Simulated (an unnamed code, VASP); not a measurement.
## Hf: VASP beside the unnamed code

File POSCAR:

```
Hf
1.0
    0.0000000000      3.0999258825      3.0999258825
    3.0999258825      0.0000000000      3.0999258825
    3.0999258825      3.0999258825      0.0000000000
Hf
2
Direct
    0.1250000000      0.1250000000      0.1250000000
    0.8750000000      0.8750000000      0.8750000000
```

Contents of INCAR.step1:

```
SYSTEM = Hf
  PREC = Accurate
  ENCUT = 520
  ISMEAR = -1
  SIGMA = 0.1
  LREAL = .FALSE.
  LASPH = .TRUE.
  NELM = 100
  NBANDS = 17
  GGA = PE
  ALGO = Normal
  EDIFF = 1E-4
  LWAVE = .TRUE.
  LCHARG = .FALSE.
```

INCAR.step2

```
SYSTEM = Hf
  PREC = Accurate
  ENCUT = 520
  EDIFF = 1E-6
  ISMEAR = -1
  SIGMA = 0.1
  LREAL = .FALSE.
  LASPH = .TRUE.
  NELM = 100
  ALGO = Normal
  ISIF = 2
  LWAVE = .FALSE.
  LCHARG = .FALSE.
  METAGGA = R2SCAN
  LMIXTAU = .TRUE.
  NBANDS = 17
  ISTART = 1
```

The input KPOINTS:

```
regular mesh
0
G
  10 10 10
  0 0 0
```

Input for the unnamed code:

```yaml
crystal:
  lattice:
    - [0.0, 3.0999258825, 3.0999258825]
    - [3.0999258825, 0.0, 3.0999258825]
    - [3.0999258825, 3.0999258825, 0.0]
  atoms:
    - { symbol: Hf, position: [0.125, 0.125, 0.125] }
    - { symbol: Hf, position: [0.875, 0.875, 0.875] }
hamiltonian:
  xc: r2scan
  pseudopotentials:
    kind: paw
    paw:
      Hf: "pseudopotentials/Hf.paw"
basis:
  ecutwfc: 500
  fft_grid_basis: typed
kpoints:
  mp_grid: { grid: [10, 10, 10], shift: [0, 0, 0] }
magnetization:
  spin_polarized: false
scf:
  occupations: { method: fermi_dirac, width: 0.1 }
  lower_state_search: "off"
output:
  stress: true
```

Alike in both runs: task single point; functional r2SCAN; k mesh 10 × 10 × 10; occupations fermi-dirac, width 0.1 eV; no spin polarisation.

```csv
,VASP,unnamed code
version,VASP 6.6.1,unnamed code
potentials or method,"VASP PAW PBE potentials, release 64 (Hf_pv)","plane waves (500 eV) with PAW, scalar-relativistic"
plane-wave cutoff (eV),520,500
valence electrons in the cell,20,52
```

|  | VASP | unnamed code | unnamed code less VASP |
| --- | --- | --- | --- |
| pressure (GPa) | 3.5 | 3.6 | +0.13 |

VASP's potentials were made for PBE, not for r2SCAN. With one functional, cell and mesh, what is left measures potentials, basis and numerics. VASP's potentials hold 20 valence electrons a cell and the unnamed code's 52, so a difference there can come from the potentials and not from the codes.

Spin-orbit coupling is off throughout.

How long it took:

|  | VASP | unnamed code |
| --- | --- | --- |
| wall time | not given | 17 s |
| run on | 1 core | 1 thread |
| processor | Intel Xeon 6975P-C (Granite Rapids) | Intel Xeon Platinum 8259CL (Skylake/Cascade Lake) |
| launch command | `mpirun -np 1 vasp_std > vasp.out` | `dft run input.yaml --threads 1 --pin off --max-ram 3584MiB --backend cpu --events-out ev --progress --plain --runs-dir out` |

Each time is that of a single run on a shared host, so it is rough. A run may also have computed things that aren't shown. The unnamed code was a development build. These times show the scale of the cost.
